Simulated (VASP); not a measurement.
# Cs (Im-3m) in VASP: further runs

Cs is run at these levels: PBEsol; tasks: single point.

All numbers are computed with VASP 6.6.1; they aren't measurements. Logs are shortened: lines on timing, memory, paths and dates and some standing lists are left out, and cuts for length are marked.

**1. The cell of the first run**

Symmetry: Im-3m, No. 229, cubic system. Conventional cell: a = 5.658 Å, b = 5.658 Å, c = 5.658 Å, α = 90.00°, β = 90.00°, γ = 90.00°.

**2. Single point, PBEsol**

INCAR reads:

```
SYSTEM = Cs
ALGO = Normal
EDIFF = 1E-6
ENCUT = 500
GGA = PS
GGA_COMPAT = .FALSE.
ISIF = 2
ISMEAR = 0
LASPH = .TRUE.
LCHARG = .FALSE.
LREAL = .FALSE.
LWAVE = .FALSE.
NBANDS = 10
NELM = 120
PREC = Accurate
SIGMA = 0.1
```

KPOINTS reads:

```
k-points
0
G
  12 12 12
  0 0 0
```

POSCAR reads:

```
Cs
1.0
   -2.8292163693      2.8292163693      2.8292163693
    2.8292163693     -2.8292163693      2.8292163693
    2.8292163693      2.8292163693     -2.8292163693
Cs
1
Direct
    0.0000000000      0.0000000000      0.0000000000
```

Potentials or basis: VASP PAW PBE potentials, release 64 (Cs_sv).

Launch:

```bash
cat potpaw_PBE.64/Cs_sv/POTCAR > POTCAR
mpirun -np 1 vasp_std > vasp.out
```

OUTCAR:

```text
SYSTEM = Cs
   EDIFF = 1E-6
   ENCUT = 500
   GGA = PS
   ISIF = 2
   ISMEAR = 0
   LASPH = .TRUE.
   LREAL = .FALSE.
   NELM = 120
   PREC = Accurate

 ion  position               nearest neighbor table
   1  0.000  0.000  0.000-

  LATTYP: Found a body centered cubic cell.
 ALAT       =     5.6584327386

  Lattice vectors:

 A1 = (  -2.8292163693,   2.8292163693,   2.8292163693)
 A2 = (   2.8292163693,  -2.8292163693,   2.8292163693)
 A3 = (   2.8292163693,   2.8292163693,  -2.8292163693)

Analysis of symmetry for initial positions (statically):
=====================================================================
 Subroutine PRICEL returns:
 Original cell was already a primitive cell.

 Routine SETGRP: Setting up the symmetry group for a
 body centered cubic supercell.

 Subroutine GETGRP returns: Found 48 space group operations
 (whereof 48 operations were pure point group operations)
 out of a pool of 48 trial point group operations.

The static configuration has the point symmetry O_h .

Analysis of symmetry for dynamics (positions and initial velocities):
=====================================================================
 Subroutine PRICEL returns:
 Original cell was already a primitive cell.

 Routine SETGRP: Setting up the symmetry group for a
 body centered cubic supercell.

 Subroutine GETGRP returns: Found 48 space group operations
 (whereof 48 operations were pure point group operations)
 out of a pool of 48 trial point group operations.

The dynamic configuration has the point symmetry O_h .

 Subroutine INISYM returns: Found 48 space group operations
 (whereof 48 operations are pure point group operations),
 and found     1 'primitive' translations

----------------------------------------------------------------------------------------

                                     Primitive cell

  volume of cell :      90.5855

  direct lattice vectors                    reciprocal lattice vectors
    -2.829216369  2.829216369  2.829216369     0.000000000  0.176727381  0.176727381
     2.829216369 -2.829216369  2.829216369     0.176727381  0.000000000  0.176727381
     2.829216369  2.829216369 -2.829216369     0.176727381  0.176727381  0.000000000

  length of vectors
     4.900346497  4.900346497  4.900346497     0.249930259  0.249930259  0.249930259

  position of ions in fractional coordinates (direct lattice)
     0.000000000  0.000000000  0.000000000

  ion indices of the primitive-cell ions
   primitive index   ion index
                 1           1

----------------------------------------------------------------------------------------

 KPOINTS: k-points

Automatic generation of k-mesh.
 Grid dimensions read from file:
 generate k-points for:   12   12   12

 Generating k-lattice:

  Cartesian coordinates                     Fractional coordinates (reciprocal lattice)
     0.000000000  0.014727282  0.014727282     0.083333333  0.000000000  0.000000000
     0.014727282  0.000000000  0.014727282     0.000000000  0.083333333  0.000000000
     0.014727282  0.014727282  0.000000000     0.000000000  0.000000000  0.083333333

  Length of vectors
     0.020827522  0.020827522  0.020827522

  Shift w.r.t. Gamma in fractional coordinates (k-lattice)
     0.000000000  0.000000000  0.000000000

 Subroutine IBZKPT returns following result:
 ===========================================

 Found     72 irreducible k-points:

 Following reciprocal coordinates:
            Coordinates               Weight
  0.000000  0.000000  0.000000      1.000000
  0.083333  0.000000  0.000000     12.000000
  0.166667  0.000000  0.000000     12.000000
  0.250000  0.000000  0.000000     12.000000
  0.333333  0.000000  0.000000     12.000000
  0.416667  0.000000  0.000000     12.000000
[... 16 lines left out ...]
  0.333333  0.083333  0.083333     24.000000
  0.416667  0.083333  0.083333     12.000000
 [... further k-points ...]
   k-points           NKPTS =     72   k-points in BZ     NKDIM =     72   number of bands    NBANDS=     10
   number of dos      NEDOS =    301   number of ions     NIONS =      1
   total plane-waves  NPLWV =  46656
   dimension x,y,z NGX =    36 NGY =   36 NGZ =   36
   dimension x,y,z NGXF=    72 NGYF=   72 NGZF=   72
   ions per type =               1
   NGX,Y,Z   is equivalent  to a cutoff of  12.21, 12.21, 12.21 a.u.
   NGXF,Y,Z  is equivalent  to a cutoff of  24.43, 24.43, 24.43 a.u.
 SYSTEM =  Cs
   PREC   = accura    normal or accurate (medium, high low for compatibility)
   ISTART =      0    job   : 0-new  1-cont  2-samecut
   ICHARG =      2    charge: 1-file 2-atom 10-const
   ISPIN  =      1    spin polarized calculation?
   LNONCOLLINEAR =      F non collinear calculations
   LSORBIT =      F    spin-orbit coupling
   LASPH  =      T    aspherical Exc in radial PAW
   ENCUT  =  500.0 eV  36.75 Ry    6.06 a.u.   8.93  8.93  8.93*2*pi/ulx,y,z
   NELM   =    120;   NELMIN=  2; NELMDL= -5     # of ELM steps
   EDIFF  = 0.1E-05   stopping-criterion for ELM
   LREAL  =      F    real-space projection
   EDIFFG = 0.1E-04   stopping-criterion for IOM
   NSW    =      0    number of steps for IOM
   IBRION =     -1    ionic relax: 0-MD 1-quasi-New 2-CG
   NFREE  =      0    steps in history (QN), initial steepest desc. (CG)
   ISIF   =      2    stress and relaxation
   ISYM   =      2    0-nonsym 1-usesym 2-fastsym
   POTIM  = 0.5000    time-step for ionic-motion
   TEBEG  =    0.0;   TEEND  =   0.0 temperature during run
   PSTRESS=    0.0 pullay stress
   NELECT =       9.0000    total number of electrons
   NUPDOWN=      -1.0000    fix difference up-down
   EMIN   =  10.00;   EMAX   =-10.00  energy-range for DOS
   EFERMI =   0.00;   METHOD = LEGACY
   ISMEAR =     0;   SIGMA  =   0.10  broadening in eV -4-tet -1-fermi 0-gaus
   EFERMI_NEDOS =   21; number of points for ismear=-14 and -15
   IALGO  =     38    algorithm
   IMIX   =      4    mixing-type and parameters
     AMIX     =   0.40;   BMIX     =  1.00
     AMIX_MAG =   1.60;   BMIX_MAG =  1.00
  volume/ion in A,a.u.               =      90.59       611.30
  Fermi-wavevector in a.u.,A,eV,Ry     =   0.758233  1.432853  7.822230  0.574918
  Thomas-Fermi vector in A             =   1.856758
   LORBIT       =      0    0 simple, 1 ext, 2 COOP (PROOUT), +10 PAW based schemes
   GGA     = PS    functional components
   LHFCALC =     F    Hartree Fock is set to
   AEXX    =    0.0000 exact exchange contribution
   IVDW    =     0    specifies the selected vdW correction
   LEPSILON=     F    determine dielectric tensor
   LRPA    =     F    only Hartree local field effects (RPA)
 non-spin polarized calculation
 Gauss-broadening in eV      SIGMA  =   0.10
  energy-cutoff  :      500.00
  volume of cell :       90.59
 maximum number of plane-waves:      2334
   NGX = 17   NGY = 17   NGZ = 17

 number of electron       8.9999998 magnetization

 Free energy of the ion-electron system (eV)
  ---------------------------------------------------
  ext. energy  EPLUGINS =         0.00000000
  ---------------------------------------------------
  free energy    TOTEN  =        -0.91910054 eV

  energy without entropy =       -0.91045469  energy(sigma->0) =       -0.91477761

 E-fermi :   1.0273     XC(G=0):  -6.1396

 val. band max:        1.0071675395   @ k =   0.2500   0.1667   0.0833
 cond. band min:       1.0277164928   @ k =   0.5000   0.5000   0.0833
 fundamental gap:      0.0205489533
 Fermi energy:         1.0272680293

 k-point     1 :       0.0000    0.0000    0.0000
  band No.  band energies     occupation
      1     -22.7048      2.00000
      2      -9.3654      2.00000
      3      -9.3654      2.00000
      4      -9.3654      2.00000
      5      -0.9028      2.00000
      6       3.6569      0.00000
      7       3.6569      0.00000
      8       3.6569      0.00000
      9       4.7281      0.00000
     10       4.7281      0.00000

 k-point     2 :       0.0833    0.0000    0.0000
  band No.  band energies     occupation
      1     -22.7034      2.00000
      2      -9.3872      2.00000
      3      -9.3720      2.00000
      4      -9.3656      2.00000
      5      -0.8031      2.00000
      6       3.5504      0.00000
      7       3.5751      0.00000
      8       3.7584      0.00000
      9       4.5518      0.00000
     10       4.7059      0.00000

 k-point     3 :       0.1667    0.0000    0.0000
  band No.  band energies     occupation
      1     -22.6997      2.00000
      2      -9.4457      2.00000
      3      -9.3900      2.00000
      4      -9.3660      2.00000
      5      -0.5188      2.00000
      6       3.2512      0.00000
      7       3.3039      0.00000
      8       4.0588      0.00000
      9       4.4431      0.00000
     10       4.6793      0.00000

 k-point     4 :       0.2500    0.0000    0.0000
  band No.  band energies     occupation
      1     -22.6945      2.00000
      2      -9.5228      2.00000
      3      -9.4142      2.00000
      4      -9.3665      2.00000
      5      -0.0956      2.00000
      6       2.8116      0.00000
      7       3.0336      0.00000
      8       4.5472      0.00000
      9       4.5524      0.00000
     10       4.7155      0.00000

 k-point     5 :       0.3333    0.0000    0.0000
  band No.  band energies     occupation
      1     -22.6894      2.00000
      2      -9.5973      2.00000
      3      -9.4382      2.00000
      4      -9.3671      2.00000
      5       0.3832      2.00000
      6       2.4582      0.00000
      7       2.8102      0.00000
      8       4.6908      0.00000
      9       4.8549      0.00000
     10       5.2034      0.00000

 k-point     6 :       0.4167    0.0000    0.0000
  band No.  band energies     occupation
      1     -22.6857      2.00000
      2      -9.6501      2.00000
      3      -9.4556      2.00000
      4      -9.3675      2.00000
      5       0.7784      1.99957
      6       2.2708      0.00000
      7       2.6669      0.00000
      8       4.6961      0.00000
      9       5.1015      0.00000
     10       5.9850      0.00000
[... 183 lines left out ...]
 k-point    21 :       0.1667    0.0833    0.0833
  band No.  band energies     occupation
      1     -22.6930      2.00000
      2      -9.5449      2.00000
      3      -9.4079      2.00000
      4      -9.3830      2.00000
      5       0.0741      2.00000
      6       2.7052      0.00000
      7       2.8140      0.00000
      8       4.6702      0.00000
      9       4.8311      0.00000
     10       4.8339      0.00000

 k-point    22 :       0.2500    0.0833    0.0833
  band No.  band energies     occupation
      1     -22.6885      2.00000
      2      -9.5991      2.00000
      3      -9.4404      2.00000
      4      -9.3852      2.00000
      5       0.5575      2.00000
      6       2.3967      0.00000
      7       2.6255      0.00000
      8       4.7987      0.00000
      9       5.0099      0.00000
     10       5.3742      0.00000

 k-point    23 :       0.3333    0.0833    0.0833
  band No.  band energies     occupation
      1     -22.6852      2.00000
      2      -9.6358      2.00000
      3      -9.4662      2.00000
      4      -9.3869      2.00000
      5       0.9760      1.53145
      6       2.2230      0.00000
      7       2.5111      0.00000
      8       4.8014      0.00000
      9       5.2112      0.00000
     10       5.8375      0.00000

 k-point    24 :       0.4167    0.0833    0.0833
  band No.  band energies     occupation
      1     -22.6840      2.00000
      2      -9.6487      2.00000
      3      -9.4759      2.00000
      4      -9.3875      2.00000
      5       1.1437      0.09969
      6       2.1837      0.00000
      7       2.4728      0.00000
      8       4.7257      0.00000
      9       5.3383      0.00000
     10       6.0591      0.00000

 [... further k-points ...]

------------------------ aborting loop because EDIFF is reached ----------------------------------------

  FORCE on cell =-STRESS in cart. coord.  units (eV):
  Direction    XX          YY          ZZ          XY          YZ          ZX
  --------------------------------------------------------------------------------------
  -------------------------------------------------------------------------------------
  Total        0.2731701      0.2731701      0.2731701     -0.0000000     -0.0000000     -0.0000000
  in kB        4.8315369      4.8315369      4.8315369     -0.0000000     -0.0000000     -0.0000000
  external PRESSURE =       4.8315369 kB  Pullay stress =       0.0000000 kB

 VOLUME and BASIS-vectors are now :
 -----------------------------------------------------------------------------
  energy-cutoff  :      500.00
  volume of cell :       90.59
      direct lattice vectors                 reciprocal lattice vectors
    -2.829216369  2.829216369  2.829216369     0.000000000  0.176727381  0.176727381
     2.829216369 -2.829216369  2.829216369     0.176727381  0.000000000  0.176727381
     2.829216369  2.829216369 -2.829216369     0.176727381  0.176727381  0.000000000

 POSITION                                       TOTAL-FORCE (eV/Angst)
 -----------------------------------------------------------------------------------
      0.00000      0.00000      0.00000         0.000000     -0.000000      0.000000
 -----------------------------------------------------------------------------------
    total drift:                               -0.000000      0.000000      0.000000

  FREE ENERGIE OF THE ION-ELECTRON SYSTEM (eV)
  ---------------------------------------------------
  free  energy   TOTEN  =        -0.9191005382 eV

  energy  without entropy=       -0.9104546851  energy(sigma->0) =       -0.91477761
```

Wall time 47 s (1 thread of Intel Xeon 8481C, shared host); peak memory 0.23 GiB.

What came out:

| Quantity | Value |
| --- | --- |
| Free energy | -0.9191 eV |
| Pressure | 0.5 GPa |
| Band gap on the k mesh | zero (an odd number of electrons rules out a gap without spin polarisation) |

Caveat: the PAW data sets were made with another functional, which shifts forces and pressure a little; spin-orbit coupling is left out, which moves the levels of the heavy elements.

**3. Single point, PBEsol**

This run uses another cell than the first one, of 58.12 Å³/atom.

INCAR reads:

```
  PREC = Accurate
  ENCUT = 500
  EDIFF = 1E-6
  ISMEAR = 0
  SIGMA = 0.1
  LREAL = False
  LASPH = True
  NELM = 120
  ALGO = Normal
  ISIF = 2
  LWAVE = False
  LCHARG = False
  GGA = PS
  NBANDS = 10
  GGA_COMPAT = False
```

KPOINTS reads:

```
regular mesh
0
Gamma
  12 12 12
```

POSCAR reads:

```
Cs
1.0
   -2.4401511047      2.4401511047      2.4401511047
    2.4401511047     -2.4401511047      2.4401511047
    2.4401511047      2.4401511047     -2.4401511047
Cs
1
Direct
    0.0000000000      0.0000000000      0.0000000000
```

Potentials or basis: VASP PAW PBE potentials, release 64 (Cs_sv).

Launch:

```bash
cat potpaw_PBE.64/Cs_sv/POTCAR > POTCAR
mpirun -np 1 vasp_std > vasp.out
```

Run time: 17 s. Hardware: 1 thread of Intel Xeon 8481C, shared host; peak memory 0.19 GiB.

It converged, with:

- Free energy: -0.6123 eV
- Pressure: 3.0 GPa
- Band gap on the k mesh: zero (an odd number of electrons rules out a gap without spin polarisation)

Levels at points of the mesh, in eV from the Fermi level:
| k point | band 2 | band 3 | band 4 | band 5 | band 6 | band 7 | band 8 | band 9 |
| --- | --- | --- | --- | --- | --- | --- | --- | --- |
| (0.00, 0.00, 0.00) | -10.02 | -10.02 | -10.02 | -2.18 | 2.88 | 2.88 | 2.88 | 4.44 |
| (0.50, 0.00, 0.00) | -11.10 | -10.34 | -10.04 | -0.45 | 1.36 | 2.51 | 4.60 | 5.40 |
| (0.50, 0.50, 0.50) | -10.73 | -10.73 | -10.73 | -0.30 | -0.30 | 5.63 | 5.63 | 5.63 |

Caveat: the PAW data sets were made with another functional, which shifts forces and pressure a little; spin-orbit coupling is left out, which moves the levels of the heavy elements.

**4. Single point, PBEsol**

This run uses another cell than the first one, of 67.48 Å³/atom.

INCAR reads:

```
PREC     = Accurate       # precision mode
ENCUT    = 500            # plane-wave cutoff, eV
EDIFF    = 1E-6           # SCF threshold, eV
ISMEAR   = 0              # smearing method
SIGMA    = 0.1            # smearing width, eV
LREAL    = False          # projectors in reciprocal space
LASPH    = True           # aspherical terms in the spheres
NELM     = 120            # most SCF steps
ALGO     = Normal         # electronic algorithm
ISIF     = 2              # what is computed and relaxed
LWAVE    = False          # write WAVECAR
LCHARG   = False          # write CHGCAR
GGA      = PS             # functional
NBANDS   = 10             # bands
GGA_COMPAT= False
```

KPOINTS reads:

```
Automatic mesh
0
Gamma
  12 12 12
```

POSCAR reads:

```
Cs
1.0
   -2.5647353940      2.5647353940      2.5647353940
    2.5647353940     -2.5647353940      2.5647353940
    2.5647353940      2.5647353940     -2.5647353940
Cs
1
Direct
    0.0000000000      0.0000000000      0.0000000000
```

Launch:

```bash
cat potpaw_PBE.64/Cs_sv/POTCAR > POTCAR
mpirun -np 1 vasp_std > vasp.out
```

Run time: 16 s. Hardware: 1 thread of Intel Xeon (Emerald Rapids), shared host; peak memory 0.19 GiB.

It converged, with:

```yaml
Free_energy: -0.7580 eV
Pressure: 2.0 GPa
Band_gap_on_the_k_mesh: zero (an odd number of electrons rules out a gap without spin polarisation)
```

Levels at points of the mesh, in eV from the Fermi level:
| k point | band 1 | band 2 | band 3 | band 4 | band 5 | band 6 | band 7 | band 8 | band 9 | band 10 |
| --- | --- | --- | --- | --- | --- | --- | --- | --- | --- | --- |
| (0.00, 0.00, 0.00) | -23.70 | -10.18 | -10.18 | -10.18 | -2.17 | 2.77 | 2.77 | 2.77 | 4.15 | 4.15 |
| (0.50, 0.00, 0.00) | -23.63 | -10.90 | -10.40 | -10.19 | -0.34 | 1.43 | 1.92 | 4.21 | 4.96 | 5.53 |
| (0.50, 0.50, 0.50) | -23.58 | -10.66 | -10.66 | -10.66 | -0.04 | -0.04 | 4.84 | 4.84 | 4.84 | 6.08 |

Caveat: the PAW data sets were made with another functional, which shifts forces and pressure a little; spin-orbit coupling is left out, which moves the levels of the heavy elements.

**5. Single point, PBEsol**

This run uses another cell than the first one, of 67.48 Å³/atom.

INCAR reads:

```
  ALGO = Normal
  EDIFF = 1E-6
  ENCUT = 500
  GGA = PS
  GGA_COMPAT = False
  ISIF = 2
  ISMEAR = 0
  LASPH = True
  LCHARG = False
  LREAL = False
  LWAVE = False
  NBANDS = 10
  NELM = 120
  PREC = Accurate
  SIGMA = 0.1
```

KPOINTS reads:

```
k-points
0
Gamma
  10 10 10
```

POSCAR is that of step 4.

Launch:

```bash
cat potpaw_PBE.64/Cs_sv/POTCAR > POTCAR
mpirun -np 1 vasp_std > vasp.out
```

It took 10 s on 1 thread of Intel Xeon 8481C, shared host; peak memory 0.18 GiB.

The run converged. Its results:

- Free energy: -0.7588 eV
- Pressure: 2.0 GPa
- Band gap on the k mesh: zero (an odd number of electrons rules out a gap without spin polarisation)

Levels at points of the mesh, in eV from the Fermi level:
| k point | band 1 | band 2 | band 3 | band 4 | band 5 | band 6 | band 7 | band 8 | band 9 | band 10 |
| --- | --- | --- | --- | --- | --- | --- | --- | --- | --- | --- |
| (0.00, 0.00, 0.00) | -23.73 | -10.20 | -10.20 | -10.20 | -2.19 | 2.75 | 2.75 | 2.75 | 4.13 | 4.13 |
| (0.50, 0.00, 0.00) | -23.65 | -10.93 | -10.42 | -10.21 | -0.36 | 1.41 | 1.90 | 4.19 | 4.94 | 5.51 |
| (0.50, 0.50, 0.50) | -23.60 | -10.68 | -10.68 | -10.68 | -0.06 | -0.06 | 4.82 | 4.82 | 4.82 | 6.06 |

Caveat: the PAW data sets were made with another functional, which shifts forces and pressure a little; spin-orbit coupling is left out, which moves the levels of the heavy elements.

**6. Overview**

| cell | k mesh | gap on the mesh (eV) | pressure (GPa) |
| --- | --- | --- | --- |
| a = 4.900 Å, angles 109.5°, 1 atom | 12 × 12 × 12 | none | 0.5 |
| a = 4.226 Å, angles 109.5°, 1 atom | 12 × 12 × 12 | none | 3.0 |
| a = 4.442 Å, angles 109.5°, 1 atom | 12 × 12 × 12 | none | 2.0 |
| a = 4.442 Å, angles 109.5°, 1 atom | 10 × 10 × 10 | none | 2.0 |

Alike in all rows: task single point; level PBEsol; potentials or basis VASP PAW PBE potentials, release 64 (Cs_sv); no spin polarisation; cutoff (eV) 500; smearing gaussian 0.1 eV.

Caveats: the PAW data sets were made with another functional, which shifts forces and pressure a little; spin-orbit coupling is left out, which moves the levels of the heavy elements.

Total energies depend on the potentials used, so only differences within one code and one set of settings carry meaning.

The gap in the log of VASP goes by the Fermi energy; the results here count the filled bands.